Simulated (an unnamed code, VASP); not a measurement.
AgO3: VASP beside the unnamed code

INCAR

```
SYSTEM = AgO3
PREC     = Accurate       ! precision mode
ENCUT    = 520            ! plane-wave cutoff, eV
EDIFF    = 1E-6           ! SCF threshold, eV
ISMEAR   = 0              ! smearing method
SIGMA    = 0.1            ! smearing width, eV
LREAL    = .False.        ! projectors in reciprocal space
LASPH    = .True.         ! aspherical terms in the spheres
NELM     = 60             ! most SCF steps
ALGO     = Normal         ! electronic algorithm
ISIF     = 2              ! what is computed and relaxed
LWAVE    = .False.        ! write WAVECAR
LCHARG   = .True.         ! write CHGCAR
GGA      = PE             ! functional
LELF     = .True.         ! ELF
LVHAR    = .True.       
NBANDS   = 39             ! bands
```

Contents of KPOINTS:

```
Automatic mesh
0
Gamma
  6 6 4
  0 0 0
```

The input POSCAR:

```
AgO3
1.0
    4.9749001741      0.0000000000      0.0000000000
   -2.4874500870      4.3083899320      0.0000000000
    0.0000000000      0.0000000000      3.9931249786
Ag O
2 6
Direct
    0.3333333333      0.6666666667      0.2500000000
    0.6666666667      0.3333333333      0.7500000000
    0.8330000000      0.6660000000      0.2500000000
    0.1670000000      0.8330000000      0.7500000000
    0.3340000000      0.1670000000      0.2500000000
    0.1670000000      0.3340000000      0.7500000000
    0.8330000000      0.1670000000      0.2500000000
    0.6660000000      0.8330000000      0.7500000000
```

Input for the unnamed code:

```yaml
crystal:
  lattice:
    - [4.9749001741, 0.0, 0.0]
    - [-2.487450087, 4.308389932, 0.0]
    - [0.0, 0.0, 3.9931249786]
  atoms:
    - { symbol: Ag, position: [0.3333333333, 0.6666666667, 0.25] }
    - { symbol: Ag, position: [0.6666666667, 0.3333333333, 0.75] }
    - { symbol: O, position: [0.833, 0.666, 0.25] }
    - { symbol: O, position: [0.167, 0.833, 0.75] }
    - { symbol: O, position: [0.334, 0.167, 0.25] }
    - { symbol: O, position: [0.167, 0.334, 0.75] }
    - { symbol: O, position: [0.833, 0.167, 0.25] }
    - { symbol: O, position: [0.666, 0.833, 0.75] }
basis:
  ecutwfc: 420
kpoints:
  mp_grid: { grid: [6, 6, 4] }
hamiltonian:
  xc: pbe
scf:
  occupations: { method: gaussian, width: 0.1 }
  lower_state_search: "off"
output:
  forces: true
  stress: true
  eigenvalues: true
```

Alike in both runs: task single point; functional PBE; k mesh 6 × 6 × 4; occupations gaussian, width 0.1 eV; no spin polarisation.

|  | VASP | unnamed code |
| --- | --- | --- |
| version | VASP 6.6.1 | unnamed code |
| potentials or method | VASP PAW PBE potentials, release 64 (Ag, O) | scalar-relativistic, plane waves, PAW |
| plane-wave cutoff (eV) | 520 | 420 |
| valence electrons in the cell | 58 | 74 |

|  | VASP | unnamed code | unnamed code less VASP |
| --- | --- | --- | --- |
| gap on the k mesh at the Fermi level (eV) | none | none | - |
| pressure (GPa) | -6.7 | -6.5 | +0.21 |
| traceless stress, the component that is largest in VASP (GPa) | 1.20 | 1.18 | -0.027 |
| rms of the force components (eV/Å) | 0.239 | 0.241 | +0.0023 |

Atom by atom the forces differ by 0.002 eV/Å (rms over components). A gap of «none» marks a metal or a gap that the smearing closes. With one functional, cell and mesh, what is left measures potentials, basis and numerics. VASP's potentials hold 58 valence electrons a cell and the unnamed code's 74, so a difference there can come from the potentials and not from the codes.

The k mesh is coarse, so the values compare programs but aren't converged.

Time and hardware:

|  | VASP | unnamed code |
| --- | --- | --- |
| wall time | not given | 5.2 s |
| run on | 1 core | 1 thread |
| processor | virtual AMD Turin | Intel Xeon Platinum 8259CL (Skylake/Cascade Lake) |
| launch command | `mpirun -np 1 vasp_std > vasp.out` | `dft run input.yaml --threads 1 --pin off --max-ram 2560MiB --backend cpu --events-out ev --progress --plain --runs-dir out` |

Each time is that of a single run on a shared host, so it is rough. A run may also have computed things that aren't shown. The unnamed code was a development build.
